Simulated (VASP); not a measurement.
# MnO2: single point with r2SCAN

The system is MnO2.

```
CELL_PARAMETERS angstrom
0.00000 2.37445 2.37445
2.37445 0.00000 2.37445
2.37445 2.37445 0.00000
ATOMIC_POSITIONS crystal
Mn 0.00000 0.00000 0.00000
O 0.25000 0.25000 0.25000
O 0.75000 0.75000 0.75000
```

```json
{
  "Program": "VASP 6.6.1",
  "Task": "single point",
  "Functional": "r2SCAN",
  "Potentials or basis": "VASP PAW PBE potentials, release 64 (Mn_pv, O)",
  "Cutoff": "660 eV",
  "k mesh": "16 × 16 × 16",
  "Occupations": "gaussian, width 0.1 eV",
  "Spin": "collinear spin",
  "Starting moments": "[3.41, -0.25, -0.25] μB"
}
```

- Pressure: 0.3 GPa
- Band gap on the k mesh: zero (filled and empty bands overlap)
- Net moment: 3.00 μB per cell
- Site moments: Mn +3.46; O -0.25 μB
- Valence electrons inside the program's atomic spheres: Mn 11.38; O 5.00

Levels at points of the mesh, in eV from the Fermi level:
Spin up:
```
           k point  band 11  band 12  band 13  band 14  band 15  band 16  band 17  band 18
(0.00, 0.00, 0.00)    -1.59    -1.59    -1.59     0.67     0.67     0.67     6.80    12.61
(0.50, 0.00, 0.00)    -3.80    -3.60    -3.60    -2.13     0.59     0.59    10.46    12.44
(0.50, 0.50, 0.00)    -3.79    -3.18    -2.25    -0.45     0.89     0.89     9.78    13.21
```
Spin down:
| k point | band 7 | band 8 | band 9 | band 10 | band 11 | band 12 | band 13 | band 14 | band 15 | band 16 |
| --- | --- | --- | --- | --- | --- | --- | --- | --- | --- | --- |
| (0.00, 0.00, 0.00) | -6.82 | -6.82 | -2.17 | -2.17 | -2.17 | 1.22 | 1.22 | 3.69 | 3.69 | 3.69 |
| (0.50, 0.00, 0.00) | -5.67 | -4.82 | -4.69 | -4.05 | -4.05 | 1.31 | 1.31 | 1.75 | 3.54 | 3.54 |
| (0.50, 0.50, 0.00) | -6.31 | -6.31 | -2.97 | -2.97 | -1.12 | 1.53 | 1.74 | 1.78 | 2.84 | 2.84 |

Wall time 23 min on 1 thread of Oxide Virtual Turin-like Processor (shared host), peak memory 0.28 GiB.

Caveat: the PAW data sets were made with another functional, which shifts forces and pressure a little; a cell with one magnetic atom can't hold antiferromagnetic order, which such compounds often take; semilocal functionals often make such compounds metallic where correlation or magnetic order opens a gap, which also shifts bond lengths. With open d or f shells a metallic result of r2SCAN can be an artefact of self-interaction; +U or a hybrid may open a gap.
